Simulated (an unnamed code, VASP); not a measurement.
# Sc in VASP and in the unnamed code

File INCAR:

```
ALGO = Normal
EDIFF = 1E-7
ENCUT = 520
GGA = PS
ISIF = 2
ISMEAR = 0
LASPH = T
LCHARG = F
LREAL = F
LWAVE = F
NBANDS = 12
NELM = 100
PREC = Accurate
SIGMA = 0.15
```

File KPOINTS:

```
k-points
0
Gamma
  18 18 18
```

Contents of POSCAR:

```
Sc
1.0
    0.0000000000      2.3556437500      2.2705000000
    2.3556437500      0.0000000000      2.2705000000
    2.3556437500      2.3556437500      0.0000000000
Sc
1
Direct
    0.0000000000      0.0000000000      0.0000000000
```

Input for the unnamed code:

```yaml
crystal:
  lattice:
    - [0.0, 2.35564375, 2.2705]
    - [2.35564375, 0.0, 2.2705]
    - [2.35564375, 2.35564375, 0.0]
  atoms:
    - { symbol: Sc, position: [0.0, 0.0, 0.0] }
basis:
  ecutwfc: 420
kpoints:
  mp_grid: { grid: [18, 18, 18] }
hamiltonian:
  xc: pbesol
scf:
  occupations: { method: gaussian, width: 0.15 }
output:
  forces: true
  stress: true
  eigenvalues: true
```

Change from the starting cell: strain +0.0375 x Voigt [1, 1, 0, 0, 0, 0], atoms carried along.

Alike in both runs: task single point; functional PBEsol; k mesh 18 × 18 × 18; occupations gaussian, width 0.15 eV; no spin polarisation.

|  | VASP | unnamed code |
| --- | --- | --- |
| version | VASP 6.6.1 | unnamed code |
| potentials or method | VASP PAW PBE potentials, release 64 (Sc_sv) | scalar-relativistic, plane waves, PAW |
| plane-wave cutoff (eV) | 520 | 420 |
| valence electrons in the cell | 11 | 11 |

|  | VASP | unnamed code | unnamed code less VASP |
| --- | --- | --- | --- |
| gap on the k mesh at the Fermi level (eV) | none | none | - |
| pressure (GPa) | -3.2 | -3.2 | +0.01 |
| traceless stress, the component that is largest in VASP (GPa) | 0.63 | 0.63 | -0.002 |

VASP's potentials were made for PBE, not for PBEsol. A gap of «none» marks a metal or a gap that the smearing closes. With one functional, cell and mesh, what is left measures potentials, basis and numerics.

Time and hardware:

|  | VASP | unnamed code |
| --- | --- | --- |
| wall time | not given | 5.2 s |
| run on | 1 core | 1 thread |
| processor | Intel Xeon 6975P-C (Granite Rapids) | Arm Neoverse V2 |
| launch command | `mpirun -np 1 vasp_std > vasp.out` | `dft run input.yaml --threads 1 --pin off --max-ram 2560MiB --backend cpu --events-out ev --progress --plain --runs-dir out` |

Each time is that of a single run on a shared host, so it is rough. A run may also have computed things that aren't shown. The unnamed code was a development build. These times show the scale of the cost.
